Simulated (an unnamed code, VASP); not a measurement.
**One calculation of GaAs, two programs**

Contents of POSCAR:

```
GaAs
1.0
    0.0000000000      2.8268500000      2.8268500000
    2.8268500000      0.0000000000      2.8268500000
    2.8268500000      2.8268500000      0.0000000000
As Ga
1 1
Direct
    0.7500000000      0.7500000000      0.7500000000
    0.0000000000      0.0000000000      0.0000000000
```

Contents of INCAR.step1:

```
SYSTEM = GaAs
  PREC = Accurate
  ENCUT = 400
  EDIFF = 1E-5
  ISMEAR = -1
  SIGMA = 0.05
  LREAL = .FALSE.
  LASPH = .TRUE.
  NELM = 120
  ALGO = Normal
  ISIF = 2
  LWAVE = .TRUE.
  GGA = PE
  NBANDS = 21
  GGA_COMPAT = .FALSE.
```

File INCAR.step2:

```
SYSTEM = GaAs
  PREC = Accurate
  ENCUT = 400
  EDIFF = 1E-6
  ISMEAR = -1
  SIGMA = 0.05
  LREAL = .FALSE.
  LASPH = .TRUE.
  NELM = 120
  ALGO = Normal
  ISIF = 2
  LWAVE = .FALSE.
  LCHARG = .TRUE.
  GGA = PE
  LHFCALC = .TRUE.
  AEXX = 1.0
  ALDAC = 0.0
  AGGAC = 0.0
  PRECFOCK = Normal
  LELF = .TRUE.
  LVHAR = .TRUE.
  ISTART = 1
  NBANDS = 21
  GGA_COMPAT = .FALSE.
```

File KPOINTS:

```
regular mesh
0
G
  5 5 5
  0 0 0
```

The input input.yaml:

```yaml
crystal:
  lattice:
    - [0.0, 2.82685, 2.82685]
    - [2.82685, 0.0, 2.82685]
    - [2.82685, 2.82685, 0.0]
  atoms:
    - { symbol: As, position: [0.75, 0.75, 0.75] }
    - { symbol: Ga, position: [0.0, 0.0, 0.0] }
hamiltonian:
  xc: hf
  pseudopotentials: { kind: paw }
kpoints:
  mp_grid: { grid: [5, 5, 5] }
  band_path:
    path:
      - [[0.0, 0.0, 0.0], [0.5, 0.0, 0.5], [0.5, 0.25, 0.75], [0.375, 0.375, 0.75], [0.0, 0.0, 0.0], [0.5, 0.5, 0.5], [0.625, 0.25, 0.625], [0.5, 0.25, 0.75], [0.5, 0.5, 0.5], [0.375, 0.375, 0.75]]
      - [[0.625, 0.25, 0.625], [0.5, 0.0, 0.5]]
    npoints: 4
scf:
  occupations: { method: fermi_dirac, width: 0.05 }
  n_extra_bands: 6
output:
  forces: true
  stress: true
  eigenvalues: true
  fatbands: false
  write_density: true
  write_potential: true
  elf: true
  volumetric_format: npy
```

Alike in both runs: functional HF; k mesh 5 × 5 × 5; occupations fermi-dirac, width 0.05 eV; no spin polarisation.

|  | VASP | unnamed code |
| --- | --- | --- |
| version | VASP 6.6.1 | unnamed code |
| potentials or method | VASP PAW PBE potentials, release 64 (As_d, Ga_d) | unnamed-code PAW |
| plane-wave cutoff (eV) | 400 | 420 |
| valence electrons in the cell | 28 | 28 |
| task | single point | band structure |

The unnamed code gave:

| Item | Value |
| --- | --- |
| gap on the k mesh at the Fermi level (eV) | 7.19 |
| least direct gap on the mesh (eV) | 7.56 |

Problem. Estimate VASP's values.

Solution. gap on the k mesh at the Fermi level (eV): 7.28; least direct gap on the mesh (eV): 7.58.

VASP's potentials were made for PBE, not for HF.

Run times:

- unnamed code: 170 s of wall time on 2 threads of an Arm Neoverse V2, started by `dft run input.yaml --threads 2 --pin off --max-ram 5632MiB --backend cpu --events-out ev --progress --plain --runs-dir out`.

Each time is that of a single run on a host shared with other jobs, which can slow it. A run may also have computed things that aren't shown. The unnamed code was a development build. These times show the scale of the cost.
